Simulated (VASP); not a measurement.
Write the native input for VASP 6.6.1 that does the following.

| Quantity | Value |
| --- | --- |
| Task | single point |
| Functional | PBE |
| Potentials or basis | VASP PAW PBE potentials, release 64 (Zr_sv, Si, Ge_d, Pd) |
| Cutoff | 500 eV |
| k mesh | 4 × 4 × 2 |
| Occupations | gaussian, width 0.2 eV |
| Spin | no spin polarisation |
| Dipole correction | no |
| Further INCAR settings | ALGO = Normal; EDIFF = 1e-06; NBANDS = 42 |

The structure of Zr2Si4GePd lies in POSCAR:

```
Zr2Si4GePd
1.0
    4.7538770170     -0.0000000031      0.0000000000
   -2.3769385058      4.1169782647      0.0000000000
    0.0000000000      0.0000000000      7.7934424064
Zr Si Ge Pd
2 4 1 1
Direct
    0.3333333333      0.6666666667      0.0000000000
    0.6666666667      0.3333333333      0.0000000000
    0.3333333333      0.6666666667      0.3497388162
    0.6666666667      0.3333333333      0.3497388162
    0.6666666667      0.3333333333      0.6502611838
    0.3333333333      0.6666666667      0.6502611838
    0.0000000000      0.0000000000      0.0000000000
    0.0000000000      0.0000000000      0.5000000000
```

The cell was generated, and may not be a known phase.

These files were run (other wordings do the same):

INCAR

```
ALGO = Normal
EDIFF = 1E-6
ENCUT = 500
GGA = PE
GGA_COMPAT = F
ISIF = 2
ISMEAR = 0
LASPH = T
LCHARG = F
LREAL = F
LWAVE = F
NBANDS = 42
NELM = 120
PREC = Accurate
SIGMA = 0.2
```

KPOINTS

```
k-points
0
Gamma
  4 4 2
```

Potentials or basis: VASP PAW PBE potentials, release 64 (Zr_sv, Si, Ge_d, Pd).

Command:

```bash
$ cat potpaw_PBE.64/Zr_sv/POTCAR potpaw_PBE.64/Si/POTCAR potpaw_PBE.64/Ge_d/POTCAR potpaw_PBE.64/Pd/POTCAR > POTCAR
$ mpirun -np 1 vasp_std > vasp.out
```

It gave:

- Pressure: 0.1 GPa
- Largest force: 0.008 eV/Å
- Band gap on the k mesh: zero (bands 32 and 33 overlap by 0.48 eV)

Caveat: the k points lie up to 0.40 Å⁻¹ apart.

Wall time 92 s on 1 thread of Intel Xeon 8481C (shared host), peak memory 0.29 GiB.
